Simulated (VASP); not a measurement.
# AlSi3 (Pm-3n) in VASP: single point with PBE

Aim: the single point of AlSi3 with PBE.

Everything below comes from runs of VASP 6.6.1. Logs are shortened: lines on timing, memory, paths and dates and some standing lists are left out, and cuts for length are marked.

### Step 1. The cell of the first run

Symmetry: Pm-3n, No. 223, cubic system. Conventional cell: a = 4.957 Å, b = 4.957 Å, c = 4.957 Å, α = 90.00°, β = 90.00°, γ = 90.00°. Al (site symmetry m-3) has 12 Si at 2.77 Å within 3.7 Å. Si (site symmetry -4m2) has 10 Si at 2.48 to 3.04 Å and 4 Al at 2.77 Å within 3.3 Å.

### Step 2. Single point, PBE

The input, INCAR:

```
SYSTEM = AlSi3
PREC = Accurate ; ENCUT = 500
EDIFF = 1E-6 ; ISMEAR = 0
SIGMA = 0.1 ; LREAL = .FALSE.
LASPH = .TRUE. ; NELM = 120
ALGO = Normal ; ISIF = 2
LWAVE = .FALSE. ; LCHARG = .TRUE.
GGA = PE ; LELF = .TRUE.
LVHAR = .TRUE. ; NBANDS = 25
GGA_COMPAT = .FALSE.
```

The input, KPOINTS:

```
regular mesh
0
G
  6 6 6
  0 0 0
```

The input, POSCAR:

```
AlSi3
1.0
    4.9572856183      0.0000000000      0.0000000000
    0.0000000000      4.9572856183      0.0000000000
    0.0000000000      0.0000000000      4.9572856183
Al Si
2 6
Direct
    1.0000000000      0.0000000000      0.0000000000
    0.5000000000      0.5000000000      0.5000000000
    0.0000000000      0.5000000000      0.2500000000
    0.0000000000      0.5000000000      0.7500000000
    0.2500000000      1.0000000000      0.5000000000
    0.7500000000      0.0000000000      0.5000000000
    0.5000000000      0.7500000000      0.0000000000
    0.5000000000      0.2500000000      0.0000000000
```

Potentials or basis: VASP PAW PBE potentials, release 64 (Al, Si).

Run with:

```sh
$ cat potpaw_PBE.64/Al/POTCAR potpaw_PBE.64/Si/POTCAR > POTCAR
$ mpirun -np 1 vasp_std > vasp.out
```

OUTCAR:

```text
SYSTEM = AlSi3
   PREC = Accurate
   ENCUT = 500
   EDIFF = 1E-6
   ISMEAR = 0
   LREAL = .FALSE.
   LASPH = .TRUE.
   NELM = 120
   ISIF = 2
   GGA = PE

 ion  position               nearest neighbor table
   1  0.000  0.000  0.000-   3 2.77   4 2.77   5 2.77   6 2.77   7 2.77   8 2.77   5 2.77   6 2.77
                             3 2.77   4 2.77   7 2.77   8 2.77
   2  0.500  0.500  0.500-   3 2.77   4 2.77   5 2.77   6 2.77   7 2.77   8 2.77   7 2.77   8 2.77
                             5 2.77   6 2.77   3 2.77   4 2.77
   3  0.000  0.500  0.250-   4 2.48   4 2.48   1 2.77   2 2.77   1 2.77   2 2.77   8 3.04   5 3.04
                             6 3.04   5 3.04   6 3.04   7 3.04   7 3.04   8 3.04
   4  0.000  0.500  0.750-   3 2.48   3 2.48   1 2.77   2 2.77   1 2.77   2 2.77   8 3.04   5 3.04
                             6 3.04   5 3.04   6 3.04   7 3.04   7 3.04   8 3.04
   5  0.250  0.000  0.500-   6 2.48   6 2.48   1 2.77   1 2.77   2 2.77   2 2.77   8 3.04   4 3.04
                             7 3.04   8 3.04   3 3.04   3 3.04   4 3.04   7 3.04
   6  0.750  0.000  0.500-   5 2.48   5 2.48   1 2.77   1 2.77   2 2.77   2 2.77   8 3.04   4 3.04
                             7 3.04   8 3.04   3 3.04   3 3.04   4 3.04   7 3.04
   7  0.500  0.750  0.000-   8 2.48   8 2.48   1 2.77   2 2.77   2 2.77   1 2.77   3 3.04   4 3.04
                             5 3.04   6 3.04   5 3.04   6 3.04   3 3.04   4 3.04
   8  0.500  0.250  0.000-   7 2.48   7 2.48   1 2.77   2 2.77   2 2.77   1 2.77   3 3.04   4 3.04
                             5 3.04   6 3.04   5 3.04   6 3.04   3 3.04   4 3.04

  LATTYP: Found a simple cubic cell.
 ALAT       =     4.9572856183

  Lattice vectors:

 A1 = (   4.9572856183,   0.0000000000,   0.0000000000)
 A2 = (   0.0000000000,   4.9572856183,   0.0000000000)
 A3 = (   0.0000000000,   0.0000000000,   4.9572856183)

Analysis of symmetry for initial positions (statically):
=====================================================================
 Subroutine PRICEL returns:
 Original cell was already a primitive cell.

 Routine SETGRP: Setting up the symmetry group for a
 simple cubic supercell.

 Subroutine GETGRP returns: Found 48 space group operations
 (whereof 24 operations were pure point group operations)
 out of a pool of 48 trial point group operations.

The static configuration has the point symmetry T_h .
 The point group associated with its full space group is O_h .

Analysis of symmetry for dynamics (positions and initial velocities):
=====================================================================
 Subroutine PRICEL returns:
 Original cell was already a primitive cell.

 Routine SETGRP: Setting up the symmetry group for a
 simple cubic supercell.

 Subroutine GETGRP returns: Found 48 space group operations
 (whereof 24 operations were pure point group operations)
 out of a pool of 48 trial point group operations.

The dynamic configuration has the point symmetry T_h .
 The point group associated with its full space group is O_h .

 Subroutine INISYM returns: Found 48 space group operations
 (whereof 24 operations are pure point group operations),
 and found     1 'primitive' translations

----------------------------------------------------------------------------------------

                                     Primitive cell

  volume of cell :     121.8237

  direct lattice vectors                    reciprocal lattice vectors
     4.957285618  0.000000000  0.000000000     0.201723297  0.000000000  0.000000000
     0.000000000  4.957285618  0.000000000     0.000000000  0.201723297  0.000000000
     0.000000000  0.000000000  4.957285618     0.000000000  0.000000000  0.201723297

  length of vectors
     4.957285618  4.957285618  4.957285618     0.201723297  0.201723297  0.201723297

  position of ions in fractional coordinates (direct lattice)
     0.000000000  0.000000000  0.000000000
     0.500000000  0.500000000  0.500000000
     0.000000000  0.500000000  0.250000000
     0.000000000  0.500000000  0.750000000
     0.250000000  0.000000000  0.500000000
     0.750000000  0.000000000  0.500000000
     0.500000000  0.750000000  0.000000000
     0.500000000  0.250000000  0.000000000

  ion indices of the primitive-cell ions
   primitive index   ion index
                 1           1
                 2           2
                 3           3
                 4           4
                 5           5
                 6           6
                 7           7
                 8           8

----------------------------------------------------------------------------------------

 KPOINTS: regular mesh

Automatic generation of k-mesh.
 Grid dimensions read from file:
 generate k-points for:    6    6    6

 Generating k-lattice:

  Cartesian coordinates                     Fractional coordinates (reciprocal lattice)
     0.033620550  0.000000000  0.000000000     0.166666667  0.000000000  0.000000000
     0.000000000  0.033620550  0.000000000     0.000000000  0.166666667  0.000000000
     0.000000000  0.000000000  0.033620550     0.000000000  0.000000000  0.166666667

  Length of vectors
     0.033620550  0.033620550  0.033620550

  Shift w.r.t. Gamma in fractional coordinates (k-lattice)
     0.000000000  0.000000000  0.000000000

 Subroutine IBZKPT returns following result:
 ===========================================

 Found     20 irreducible k-points:

 Following reciprocal coordinates:
            Coordinates               Weight
  0.000000  0.000000  0.000000      1.000000
  0.166667  0.000000  0.000000      6.000000
  0.333333  0.000000  0.000000      6.000000
  0.500000  0.000000  0.000000      3.000000
  0.166667  0.166667  0.000000     12.000000
  0.333333  0.166667  0.000000     24.000000
[... 12 lines left out ...]
  0.500000  0.500000  0.333333      6.000000
  0.500000  0.500000  0.500000      1.000000
   k-points           NKPTS =     20   k-points in BZ     NKDIM =     20   number of bands    NBANDS=     25
   number of dos      NEDOS =    301   number of ions     NIONS =      8
   total plane-waves  NPLWV =  46656
   dimension x,y,z NGX =    36 NGY =   36 NGZ =   36
   dimension x,y,z NGXF=    72 NGYF=   72 NGZF=   72
   ions per type =               2   6
   NGX,Y,Z   is equivalent  to a cutoff of  12.07, 12.07, 12.07 a.u.
   NGXF,Y,Z  is equivalent  to a cutoff of  24.15, 24.15, 24.15 a.u.
 SYSTEM =  AlSi3
   PREC   = accura    normal or accurate (medium, high low for compatibility)
   ISTART =      0    job   : 0-new  1-cont  2-samecut
   ICHARG =      2    charge: 1-file 2-atom 10-const
   ISPIN  =      1    spin polarized calculation?
   LNONCOLLINEAR =      F non collinear calculations
   LSORBIT =      F    spin-orbit coupling
   LASPH  =      T    aspherical Exc in radial PAW
   ENCUT  =  500.0 eV  36.75 Ry    6.06 a.u.   9.04  9.04  9.04*2*pi/ulx,y,z
   NELM   =    120;   NELMIN=  2; NELMDL= -5     # of ELM steps
   EDIFF  = 0.1E-05   stopping-criterion for ELM
   LREAL  =      F    real-space projection
   EDIFFG = 0.1E-04   stopping-criterion for IOM
   NSW    =      0    number of steps for IOM
   IBRION =     -1    ionic relax: 0-MD 1-quasi-New 2-CG
   NFREE  =      0    steps in history (QN), initial steepest desc. (CG)
   ISIF   =      2    stress and relaxation
   ISYM   =      2    0-nonsym 1-usesym 2-fastsym
   POTIM  = 0.5000    time-step for ionic-motion
   TEBEG  =    0.0;   TEEND  =   0.0 temperature during run
   PSTRESS=    0.0 pullay stress
   NELECT =      30.0000    total number of electrons
   NUPDOWN=      -1.0000    fix difference up-down
   EMIN   =  10.00;   EMAX   =-10.00  energy-range for DOS
   EFERMI =   0.00;   METHOD = LEGACY
   ISMEAR =     0;   SIGMA  =   0.10  broadening in eV -4-tet -1-fermi 0-gaus
   EFERMI_NEDOS =   21; number of points for ismear=-14 and -15
   IALGO  =     38    algorithm
   IMIX   =      4    mixing-type and parameters
     AMIX     =   0.40;   BMIX     =  1.00
     AMIX_MAG =   1.60;   BMIX_MAG =  1.00
  volume/ion in A,a.u.               =      15.23       102.76
  Fermi-wavevector in a.u.,A,eV,Ry     =   1.026135  1.939115 14.326305  1.052954
  Thomas-Fermi vector in A             =   2.160012
   LORBIT       =      0    0 simple, 1 ext, 2 COOP (PROOUT), +10 PAW based schemes
   GGA     = PE    functional components
   LHFCALC =     F    Hartree Fock is set to
   AEXX    =    0.0000 exact exchange contribution
   IVDW    =     0    specifies the selected vdW correction
   LEPSILON=     F    determine dielectric tensor
   LRPA    =     F    only Hartree local field effects (RPA)
 non-spin polarized calculation
 Gauss-broadening in eV      SIGMA  =   0.10
  energy-cutoff  :      500.00
  volume of cell :      121.82
 maximum number of plane-waves:      3136
   NGX = 19   NGY = 19   NGZ = 19

 number of electron      29.9999994 magnetization

 Free energy of the ion-electron system (eV)
  ---------------------------------------------------
  ext. energy  EPLUGINS =         0.00000000
  ---------------------------------------------------
  free energy    TOTEN  =       -36.64478705 eV

  energy without entropy =      -36.62443965  energy(sigma->0) =      -36.63461335

 E-fermi :   9.4629     XC(G=0): -10.8541

 val. band max:        9.3829782395   @ k =   0.5000   0.0000   0.0000
 cond. band min:       9.4658326042   @ k =   0.5000   0.0000   0.0000
 fundamental gap:      0.0828543647
 Fermi energy:         9.4628560893

 k-point     1 :       0.0000    0.0000    0.0000
  band No.  band energies     occupation
      1      -4.2087      2.00000
      2       0.6029      2.00000
      3       0.6029      2.00000
      4       2.0766      2.00000
      5       2.0766      2.00000
      6       2.0766      2.00000
[... 17 lines left out ...]
     24      13.5442      0.00000
     25      13.5442      0.00000

 k-point     2 :       0.1667    0.0000    0.0000
  band No.  band energies     occupation
      1      -4.0468      2.00000
      2      -0.3495      2.00000
      3       0.7611      2.00000
      4       2.1500      2.00000
      5       2.2331      2.00000
      6       2.2331      2.00000
[... 496 lines left out ...]
 k-point    20 :       0.5000    0.5000    0.5000
  band No.  band energies     occupation
      1      -0.1678      2.00000
      2      -0.1678      2.00000
      3      -0.1678      2.00000
      4      -0.1678      2.00000
      5      -0.1678      2.00000
      6      -0.1678      2.00000
[... 17 lines left out ...]
     24      11.2200      0.00000
     25      12.7249      0.00000

------------------------ aborting loop because EDIFF is reached ----------------------------------------

  FORCE on cell =-STRESS in cart. coord.  units (eV):
  Direction    XX          YY          ZZ          XY          YZ          ZX
  --------------------------------------------------------------------------------------
  -------------------------------------------------------------------------------------
  Total       -0.3032154     -0.3032154     -0.3032154      0.0000000     -0.0000000     -0.0000000
  in kB       -3.9877697     -3.9877697     -3.9877697      0.0000000     -0.0000000     -0.0000000
  external PRESSURE =      -3.9877697 kB  Pullay stress =       0.0000000 kB

 VOLUME and BASIS-vectors are now :
 -----------------------------------------------------------------------------
  energy-cutoff  :      500.00
  volume of cell :      121.82
      direct lattice vectors                 reciprocal lattice vectors
     4.957285618  0.000000000  0.000000000     0.201723297  0.000000000  0.000000000
     0.000000000  4.957285618  0.000000000     0.000000000  0.201723297  0.000000000
     0.000000000  0.000000000  4.957285618     0.000000000  0.000000000  0.201723297

 POSITION                                       TOTAL-FORCE (eV/Angst)
 -----------------------------------------------------------------------------------
      0.00000      0.00000      0.00000         0.000000      0.000000     -0.000000
      2.47864      2.47864      2.47864         0.000000      0.000000     -0.000000
      0.00000      2.47864      1.23932         0.000000     -0.000000     -0.000000
      0.00000      2.47864      3.71796         0.000000      0.000000      0.000000
      1.23932      0.00000      2.47864         0.000000      0.000000      0.000000
      3.71796      0.00000      2.47864        -0.000000     -0.000000      0.000000
      2.47864      3.71796      0.00000        -0.000000     -0.000000     -0.000000
      2.47864      1.23932      0.00000        -0.000000      0.000000      0.000000
 -----------------------------------------------------------------------------------
    total drift:                               -0.000000     -0.000000     -0.000000

  FREE ENERGIE OF THE ION-ELECTRON SYSTEM (eV)
  ---------------------------------------------------
  free  energy   TOTEN  =       -36.6447870516 eV

  energy  without entropy=      -36.6244396470  energy(sigma->0) =      -36.63461335
```

It took 69 s on 1 thread of Intel Xeon 8481C, shared host; peak memory 0.21 GiB.

Results:

| Property | Result |
| --- | --- |
| Free energy | -36.6448 eV |
| Pressure | -0.4 GPa |
| Band gap on the k mesh | zero (bands 15 and 16 overlap by 2.88 eV) |

Levels at points of the mesh, in eV from the Fermi level:
| k point | band 13 | band 14 | band 15 | band 16 | band 17 | band 18 |
| --- | --- | --- | --- | --- | --- | --- |
| (0.00, 0.00, 0.00) | -1.74 | -1.74 | -1.74 | -1.45 | -1.45 | -1.45 |
| (0.50, 0.00, 0.00) | -0.88 | -0.88 | -0.32 | -0.32 | -0.08 | -0.08 |
| (0.50, 0.50, 0.00) | 0.15 | 0.29 | 0.29 | 0.58 | 0.96 | 1.09 |
| (0.50, 0.50, 0.50) | 1.18 | 1.18 | 1.43 | 1.43 | 1.43 | 1.43 |

The gap in the log of VASP goes by the Fermi energy; the results here count the filled bands.